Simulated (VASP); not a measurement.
Input of a VASP 6.6.1 run:

INCAR

```
PREC = Accurate
ENCUT = 500
EDIFF = 1E-6
ISMEAR = 0
SIGMA = 0.2
LREAL = F
LASPH = T
NELM = 120
ALGO = Normal
ISIF = 2
LWAVE = F
LCHARG = F
GGA = PE
NBANDS = 26
GGA_COMPAT = F
```

The input KPOINTS:

```
regular mesh
0
Gamma
  5 4 3
```

The input POSCAR:

```
Hf3H4
1.0
    2.8958482244      0.0000000000      0.0000000000
    0.0000000000      5.6293310874      0.0000000000
    0.0000000000      0.0000000000      5.8553683789
Hf H
3 4
Direct
    0.5000000000      0.5000000000      0.2464839371
    0.5000000000      0.5000000000      0.7535160629
    0.0000000000      0.0000000000      0.0000000000
    0.5000000000      0.1540410257      0.1999559463
    0.5000000000      0.8459589743      0.8000440537
    0.5000000000      0.1540410257      0.8000440537
    0.5000000000      0.8459589743      0.1999559463
```

Potentials or basis: VASP PAW PBE potentials, release 64 (Hf_pv, H).

Command:

```console
$ cat potpaw_PBE.64/Hf_pv/POTCAR potpaw_PBE.64/H/POTCAR > POTCAR
$ mpirun -np 1 vasp_std > vasp.out
```

Task: Predict the pressure.

Result: -0.3 GPa.

Task: Estimate the band gap on the k mesh.

Result: Zero (bands 17 and 18 overlap by 1.46 eV).

Task: Predict the largest force.

Result: 0.024 eV/Å.

Forces on the atoms (eV/Å):
```
Hf   0.000  0.000 -0.009
Hf   0.000  0.000  0.009
Hf   0.000  0.000  0.000
H    0.000  0.009 -0.022
H    0.000 -0.009  0.022
H    0.000  0.009  0.022
H    0.000 -0.009 -0.022
```

Caveat: the k points lie up to 0.43 Å⁻¹ apart, too coarse for converged energies and pressures of a metal; spin-orbit coupling is left out, which moves the levels of the heavy elements.

Cost: the PBE single point behind this (7 atoms in its input) took 58 s on one MPI rank of Intel Xeon (Emerald Rapids). The host was shared, so the time is rough.
